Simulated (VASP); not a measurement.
# BaTe (Fm-3m) in VASP: elastic constants with LDA

Aim: the elastic constants of BaTe with LDA.

Program: VASP 6.6.1. These are calculated values, not measurements. Logs are shortened: lines on timing, memory, paths and dates and some standing lists are left out, and cuts for length are marked.

## Step 1: The cell of the first run

The structure is cubic, space group Fm-3m (No. 225). The conventional cell has a = 6.868 Å, b = 6.868 Å, c = 6.868 Å, α = 90.00°, β = 90.00°, γ = 90.00°. Within 4.5 Å of Ba (site symmetry m-3m) lie 6 Te at 3.43 Å. Within 4.5 Å of Te (site symmetry m-3m) lie 6 Ba at 3.43 Å.

## Step 2: Elastic constants, LDA

INCAR

```
PREC = Accurate
ENCUT = 600
EDIFF = 1E-8
ISMEAR = 0
SIGMA = 0.01
LREAL = F
LASPH = T
NELM = 100
ALGO = Normal
ISIF = 3
LWAVE = F
LCHARG = F
IBRION = 6
NFREE = 2
POTIM = 0.015
NSW = 1
```

KPOINTS

```
Automatic mesh
0
Gamma
  8 8 8
```

POSCAR

```
BaTe
1.0
    0.0000000000      3.4342000000      3.4342000000
    3.4342000000      0.0000000000      3.4342000000
    3.4342000000      3.4342000000      0.0000000000
Ba Te
1 1
Direct
    0.0000000000      0.0000000000      0.0000000000
    0.5000000000      0.5000000000      0.5000000000
```

Potentials or basis: VASP PAW LDA potentials, release 64 (Ba_sv, Te).

On the command line:

```
$ cat potpaw_LDA.64/Ba_sv/POTCAR potpaw_LDA.64/Te/POTCAR > POTCAR
$ mpirun -np 1 vasp_std > vasp.out
```

OUTCAR:

```text
PREC = Accurate
   ENCUT = 600
   EDIFF = 1E-8
   ISMEAR = 0
   LREAL = F
   LASPH = T
   NELM = 100
   ISIF = 3
   IBRION = 6
   NFREE = 2
   POTIM = 0.015
   NSW = 1

 ion  position               nearest neighbor table
   1  0.000  0.000  0.000-   2 3.43   2 3.43   2 3.43   2 3.43   2 3.43   2 3.43
   2  0.500  0.500  0.500-   1 3.43   1 3.43   1 3.43   1 3.43   1 3.43   1 3.43

  LATTYP: Found a face centered cubic cell.
 ALAT       =     6.8684000000

  Lattice vectors:

 A1 = (   0.0000000000,   3.4342000000,   3.4342000000)
 A2 = (   3.4342000000,   0.0000000000,   3.4342000000)
 A3 = (   3.4342000000,   3.4342000000,   0.0000000000)

Analysis of symmetry for initial positions (statically):
=====================================================================
 Subroutine PRICEL returns:
 Original cell was already a primitive cell.

 Routine SETGRP: Setting up the symmetry group for a
 face centered cubic supercell.

 Subroutine GETGRP returns: Found 48 space group operations
 (whereof 48 operations were pure point group operations)
 out of a pool of 48 trial point group operations.

The static configuration has the point symmetry O_h .

Analysis of symmetry for dynamics (positions and initial velocities):
=====================================================================
 Subroutine PRICEL returns:
 Original cell was already a primitive cell.

 Routine SETGRP: Setting up the symmetry group for a
 face centered cubic supercell.

 Subroutine GETGRP returns: Found 48 space group operations
 (whereof 48 operations were pure point group operations)
 out of a pool of 48 trial point group operations.

The dynamic configuration has the point symmetry O_h .

 Subroutine INISYM returns: Found 48 space group operations
 (whereof 48 operations are pure point group operations),
 and found     1 'primitive' translations
[... 691 lines left out ...]
      2      -9.9848      2.00000
      3      -9.6410      2.00000
      4      -9.5866      2.00000
      5      -6.5616      2.00000
      6       0.4714      2.00000
      7       1.3359      2.00000
      8       1.3489      2.00000
      9       6.0688      0.00000
     10       6.3539      0.00000
     11       7.7007      0.00000
     12       8.0389      0.00000

 [... further k-points ...]

------------------------ aborting loop because EDIFF is reached ----------------------------------------

  FORCE on cell =-STRESS in cart. coord.  units (eV):
  Direction    XX          YY          ZZ          XY          YZ          ZX
  --------------------------------------------------------------------------------------
  -------------------------------------------------------------------------------------
  Total        0.2156858      0.2110692      0.2110692      0.0000000      0.0000000     -0.0000000
  in kB        4.2660455      4.1747325      4.1747325      0.0000000      0.0000000     -0.0000000
  external PRESSURE =       4.2051702 kB  Pullay stress =       0.0000000 kB
[... 17 lines left out ...]
  FREE ENERGIE OF THE ION-ELECTRON SYSTEM (eV)
  ---------------------------------------------------
  free  energy   TOTEN  =        -9.6105283944 eV

  energy  without entropy=       -9.6105283944  energy(sigma->0) =       -9.61052839

 INTERNAL STRAIN TENSORS FROM STRAINED CELLS
 ============================================

 INTERNAL STRAIN TENSOR FOR ION    1 for displacements in x,y,z  (eV/Angst):
          X           Y           Z          XY          YZ          ZX
  --------------------------------------------------------------------------------
  x     0.00000     0.00000     0.00000     0.00000     0.00000    -0.00000
  y    -0.00000    -0.00000    -0.00000    -0.00000    -0.00000     0.00000
  z     0.00000    -0.00000    -0.00000     0.00000    -0.00000     0.00000

 INTERNAL STRAIN TENSORS FROM DISPLACED ATOMS
 ============================================

 INTERNAL STRAIN TENSOR FOR ION    1 for displacements in x,y,z  (eV/Angst):
          X           Y           Z          XY          YZ          ZX
  --------------------------------------------------------------------------------
  x     0.00000     0.00000     0.00000     0.00000     0.00000     0.00000
  y     0.00000     0.00000     0.00000     0.00000     0.00000     0.00000
  z     0.00000     0.00000     0.00000     0.00000     0.00000     0.00000

 INTERNAL STRAIN TENSOR FOR ION    2 for displacements in x,y,z  (eV/Angst):
          X           Y           Z          XY          YZ          ZX
  --------------------------------------------------------------------------------
  x     0.00000     0.00000     0.00000     0.00000     0.00000     0.00000
  y     0.00000     0.00000     0.00000     0.00000     0.00000     0.00000
  z     0.00000     0.00000     0.00000     0.00000     0.00000     0.00000

 Eigenvectors and eigenvalues of the dynamical matrix
 ----------------------------------------------------

   1 f  =    3.069571 THz    19.286685 2PiTHz  102.389878 cm-1    12.694721 meV
             X         Y         Z           dx          dy          dz
      0.000000  0.000000  0.000000     0.552045   -0.387871    0.162926
      3.434200  3.434200  3.434200    -0.572585    0.402302   -0.168988
[... 21 lines left out ...]
   6 f/i=    0.000307 THz     0.001930 2PiTHz    0.010246 cm-1     0.001270 meV
             X         Y         Z           dx          dy          dz
      0.000000  0.000000  0.000000    -0.051211    0.178076   -0.695647
      3.434200  3.434200  3.434200    -0.049374    0.171688   -0.670692

--------------------------------------------------------------------------------------------------------

 ELASTIC MODULI CONTR FROM IONIC RELAXATION (kBar)
 Direction    XX          YY          ZZ          XY          YZ          ZX
 --------------------------------------------------------------------------------
 XX           0.0000      0.0000      0.0000      0.0000      0.0000      0.0000
 YY           0.0000      0.0000      0.0000      0.0000      0.0000      0.0000
 ZZ           0.0000      0.0000      0.0000      0.0000      0.0000      0.0000
 XY           0.0000      0.0000      0.0000      0.0000      0.0000      0.0000
 YZ           0.0000      0.0000      0.0000      0.0000      0.0000      0.0000
 ZX           0.0000      0.0000      0.0000      0.0000      0.0000      0.0000
 --------------------------------------------------------------------------------

 TOTAL ELASTIC MODULI (kBar)
 Direction    XX          YY          ZZ          XY          YZ          ZX
 --------------------------------------------------------------------------------
 XX         920.9315     86.3268     86.3268     -0.0000      0.0000     -0.0000
 YY          86.3268    920.9315     86.3268      0.0000     -0.0000     -0.0000
 ZZ          86.3268     86.3268    920.9315      0.0000      0.0000      0.0000
 XY          -0.0000      0.0000      0.0000    111.9361      0.0000      0.0000
 YZ           0.0000     -0.0000      0.0000      0.0000    111.9361      0.0000
 ZX          -0.0000     -0.0000      0.0000      0.0000      0.0000    111.9361
 --------------------------------------------------------------------------------
```

OSZICAR:

```text
N       E                     dE             d eps       ncg     rms          rms(c)
DAV:   1     0.967333290784E+02    0.96733E+02   -0.71196E+03   696   0.126E+03
DAV:   2    -0.338865749332E+01   -0.10012E+03   -0.93797E+02   908   0.190E+02
DAV:   3    -0.956814210417E+01   -0.61795E+01   -0.61346E+01   876   0.545E+01
[... 200 lines left out ...]
DAV:   4    -0.961052776760E+01    0.18982E-04   -0.73069E-05  1668   0.474E-02    0.102E-02
DAV:   5    -0.961052840846E+01   -0.64086E-06   -0.73358E-06  1712   0.149E-02    0.119E-02
DAV:   6    -0.961052841495E+01   -0.64881E-08   -0.20513E-07  1784   0.316E-03    0.906E-03
DAV:   7    -0.961052839443E+01    0.20527E-07   -0.16376E-07  1680   0.239E-03    0.166E-03
DAV:   8    -0.961052839438E+01    0.43656E-10   -0.17611E-08  1544   0.785E-04
  17 F= -.96105284E+01 E0= -.96105284E+01  d E =-.296396E-81
```

stdout:

```text
POSCAR found type information on POSCAR BaTe
 POSCAR found :  2 types and       2 ions
 scaLAPACK will be used
 LDA part: xc-table for (Slater(with rela. corr.)+CA(PZ))
 , standard interpolation
 POSCAR, INCAR and KPOINTS ok, starting setup
 FFT: planning ... GRIDC
 FFT: planning ... GRID_SOFT
 FFT: planning ... GRID
 WAVECAR not read
 entering main loop
 Found     2 degrees of freedom:
 Adding 6 more for cell shape distortion
 Finite differences POTIM= 0.01500 DOF=   8
 bond charge predicted
 Finite differences progress:
 bond charge predicted
 Finite differences progress:
 bond charge predicted
 Finite differences progress:
 bond charge predicted
 Finite differences progress:
 bond charge predicted
 Finite differences progress:
 bond charge predicted
 Finite differences progress:
 bond charge predicted
 Finite differences progress:
 bond charge predicted
 Finite differences progress:
 bond charge predicted
 Finite differences progress:
 bond charge predicted
 Finite differences progress:
 bond charge predicted
 Finite differences progress:
 bond charge predicted
 Finite differences progress:
 bond charge predicted
 Finite differences progress:
 bond charge predicted
 Finite differences progress:
 bond charge predicted
 Finite differences progress:
 bond charge predicted
 Finite differences progress:
```

Run time: 35 min. Hardware: 1 thread of Intel Xeon 8259CL, shared host; peak memory 0.45 GiB.

Results:

```yaml
Elastic_constants_C11_C12_C44: 93, 9, 11 GPa
Voigt_bulk_modulus: 37 GPa
Highest_phonon_frequency_at_Γ_LO-TO_splitting_left_out: 102 cm⁻¹
```

Phonon frequencies in cm⁻¹ (negative: imaginary):
| q point | frequencies |
| --- | --- |
| (0.000, 0.000, 0.000) | 0 0 0 102 102 102 |

Elastic tensor in Voigt notation (GPa, in the Cartesian axes of the cell as first typed):
```
93  9  9  0  0  0
 9 93  9  0  0  0
 9  9 93  0  0  0
 0  0  0 11  0  0
 0  0  0  0 11  0
 0  0  0  0  0 11
```

Clamped-ion elastic tensor (GPa):
```
93  9  9  0  0  0
 9 93  9  0  0  0
 9  9 93  0  0  0
 0  0  0 11  0  0
 0  0  0  0 11  0
 0  0  0  0  0 11
```

On the elastic constants: the cell is under a pressure of 0.42 GPa, the mean of the first three numbers on the first "in kB" line of OUTCAR. That line isn't among those quoted here. By the convention of its IBRION = 6 tables, VASP leaves the pressure out of the nine constants of the upper-left block (C11, C12, …, C33). The slopes of stress against strain, which give the moduli and decide stability, include it. So 0.42 GPa was added to those nine, and the others, such as C44, are unchanged. That makes C11 93 GPa in place of 92, and the Voigt bulk modulus 37 GPa in place of 36. The table in the OUTCAR excerpt is as VASP printed it.

Caveat: spin-orbit coupling is left out, which moves the levels of the heavy elements.
